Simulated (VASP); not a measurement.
Set up this calculation in VASP 6.6.1, as the native input.

```
Task                   : single point
Functional             : PBE
Potentials or basis    : VASP PAW PBE potentials, release 64 (Hf_pv, N)
Cutoff                 : 600 eV
k mesh                 : 16 × 16 × 16
Occupations            : gaussian, width 0.1 eV
Spin                   : no spin polarisation
Dipole correction      : no
Further INCAR settings : ALGO = Normal; EDIFF = 1e-06; NBANDS = 14
```

The structure of HfN lies in POSCAR:

```
HfN
1.0
    0.0000000000      2.2739805844      2.2739805844
    2.2739805844      0.0000000000      2.2739805844
    2.2739805844      2.2739805844      0.0000000000
Hf N
1 1
Direct
    0.0000000000      0.0000000000      0.0000000000
    0.5000000000      0.5000000000      0.5000000000
```

These files were run (other wordings do the same):

INCAR

```
SYSTEM = HfN
ALGO = Normal ; EDIFF = 1E-6
ENCUT = 600 ; GGA = PE
GGA_COMPAT = .False. ; ISIF = 2
ISMEAR = 0 ; LASPH = .True.
LCHARG = .True. ; LELF = .True.
LREAL = .False. ; LVHAR = .True.
LWAVE = .False. ; NBANDS = 14
NELM = 120 ; PREC = Accurate
SIGMA = 0.1
```

KPOINTS

```
k-points
0
Gamma
  16 16 16
  0 0 0
```

Potentials or basis: VASP PAW PBE potentials, release 64 (Hf_pv, N).

Launch:

```console
$ cat potpaw_PBE.64/Hf_pv/POTCAR potpaw_PBE.64/N/POTCAR > POTCAR
$ mpirun -np 1 vasp_std > vasp.out
```

It gave:

```json
{
  "Pressure": "-2.5 GPa",
  "Band gap on the k mesh": "zero (an odd number of electrons rules out a gap without spin polarisation)"
}
```

Caveat: spin-orbit coupling is left out, which moves the levels of the heavy elements; an odd number of electrons without spin polarisation forces a metal; a magnetic or distorted state may lie lower.

It took 59 s on 1 thread of Intel Xeon 8481C, with other jobs on the host, peak memory 0.21 GiB.
